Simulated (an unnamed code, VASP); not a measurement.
Sc2InAs3 in VASP and in the unnamed code

```xyz
12
Lattice="6.7998 0.0000 0.0000 -3.3999 5.8888 0.0000 0.0000 0.0000 6.6570" Properties=species:S:1:pos:R:3 pbc="T T T"
Sc    0.0000    3.9259    0.0000
Sc    3.3999    1.9629    3.3285
Sc    3.3999    1.9629    0.0000
Sc    0.0000    3.9259    3.3285
In    0.0000    0.0000    0.0000
In    0.0000    0.0000    3.3285
As    2.4109    0.0000    1.6642
As    1.2054    2.0879    4.9927
As   -1.2054    2.0879    1.6642
As    4.3889    0.0000    4.9927
As    2.1944    3.8009    1.6642
As   -2.1944    3.8009    4.9927
```

Change from the starting cell: species swapped into the LaSi2Ru3 type (P6_3/m, No. 176).

Alike in both runs: functional PBE; k mesh 3 × 3 × 4; occupations gaussian, width 0.1 eV; no spin polarisation.

The unnamed code relaxed the structure, and its values are those at the end. VASP's run is a single point on that final structure, the one shown.

|  | VASP | unnamed code |
| --- | --- | --- |
| version | VASP 6.6.1 | unnamed code |
| potentials or method | VASP PAW PBE potentials, release 64 (Sc_sv, In_d, As) | scalar-relativistic, plane waves, PAW |
| plane-wave cutoff (eV) | 520 | 420 |
| valence electrons in the cell | 100 | 160 |

|  | VASP | unnamed code | unnamed code less VASP |
| --- | --- | --- | --- |
| gap on the k mesh at the Fermi level (eV) | none | none | - |
| pressure (GPa) | 0.3 | 0.1 | -0.19 |
| rms of the force components (eV/Å) | 0.003 | 0.000 | -0.0032 |

A gap of «none» marks a metal or a gap that the smearing closes. VASP's potentials hold 100 valence electrons a cell and the unnamed code's 160, so a difference there can come from the potentials and not from the codes.

How long it took:

- unnamed code: 37 s of wall time on 1 thread of an Arm Neoverse V2, started by `dft run input.yaml --threads 1 --pin off --max-ram 2560MiB --backend cpu --events-out ev --progress --plain --runs-dir out`.

Each run was timed once on a shared host, so it is rough. The unnamed code's time covers its whole relaxation, of 3 steps. The unnamed code was a development build. These times show the scale of the cost.
